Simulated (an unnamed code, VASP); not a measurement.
MnO: VASP beside the unnamed code

```
Mn O
1.0
     0.00000    2.24000    2.24000
     2.24000    0.00000    2.24000
     2.24000    2.24000    0.00000
Mn O
1 1
Direct
  0.00000 0.00000 0.00000
  0.50000 0.50000 0.50000
```

Alike in both runs: task single point; functional PBE; k mesh 9 × 9 × 9; occupations fermi-dirac, width 0.02 eV; collinear spin; Hubbard terms Mn d U = 2.8 eV.

|  | VASP | unnamed code |
| --- | --- | --- |
| version | VASP 6.6.1 | unnamed code |
| potentials or method | VASP PAW PBE potentials, release 64 (Mn_sv, O_h) | PAW, plane waves, scalar-relativistic |
| plane-wave cutoff (eV) | 1340 | 420 |
| valence electrons in the cell | 21 | 21 |

The unnamed code gave:

```
pressure (GPa)                                                : 4.2
net moment per atom (μB)                                      : 2.50
size of the moment on the site where the two differ most (μB) : 4.27
```

Task: What did VASP give for the same quantities?

Result: Pressure (GPa): 2.2; net moment per atom (μB): 2.50; size of the moment on the site where the two differ most (μB): 4.45.

Site moments also hang on the region over which each program counts them. The programs project onto different local orbitals, so the same U acts differently, and such runs can settle in different states. The unnamed code's warnings: filled band counts differ across k points.
